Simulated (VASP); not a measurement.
Wanted: the native input for a VASP 6.6.1 run.

```
Task                   : single point
Functional             : PBEsol
Potentials or basis    : VASP PAW PBE potentials, release 64 (Cr_pv)
Cutoff                 : 520 eV
k mesh                 : 22 × 22 × 22
Occupations            : gaussian, width 0.15 eV
Spin                   : no spin polarisation
Dipole correction      : no
Further INCAR settings : ALGO = Fast; EDIFF = 1e-06; NBANDS = 12
```

The structure of Cr lies in POSCAR:

```
Cr
1.0
    0.0000000000      1.8216000000      1.8400000000
    1.8216000000      0.0000000000      1.8400000000
    1.8216000000      1.8216000000      0.0000000000
Cr
1
Direct
    0.0000000000      0.0000000000      0.0000000000
```

This isn't the form of Cr at room conditions, which is bcc.

This cell differs from its parent crystal: strain -0.0100 x Voigt [1, 1, 0, 0, 0, 0].

The input as run:

INCAR

```
SYSTEM = Cr
  ALGO = Fast
  EDIFF = 1E-6
  ENCUT = 520
  GGA = PS
  ISIF = 2
  ISMEAR = 0
  LASPH = .True.
  LCHARG = .True.
  LELF = .True.
  LREAL = .False.
  LVHAR = .True.
  LWAVE = .False.
  NBANDS = 12
  NELM = 60
  PREC = Accurate
  SIGMA = 0.15
```

KPOINTS

```
k-points
0
Gamma
  22 22 22
  0 0 0
```

Potentials or basis: VASP PAW PBE potentials, release 64 (Cr_pv).

Launch:

```bash
$ cat potpaw_PBE.64/Cr_pv/POTCAR > POTCAR
$ mpirun -np 1 vasp_std > vasp.out
```

It gave:

- Pressure: -14.9 GPa
- Band gap on the k mesh: zero (bands 6 and 7 overlap by 2.77 eV)

Caveat: the cell differs from its parent crystal (strain -0.0100 x Voigt [1, 1, 0, 0, 0, 0]); the cell stands under tension; the PAW data sets were made with another functional, which shifts forces and pressure a little; the run has no spin polarisation.

Run time: 75 s on 1 thread of AMD EPYC 9R45 96-Core Processor (Zen 5), with other jobs on the host, peak memory 0.19 GiB.
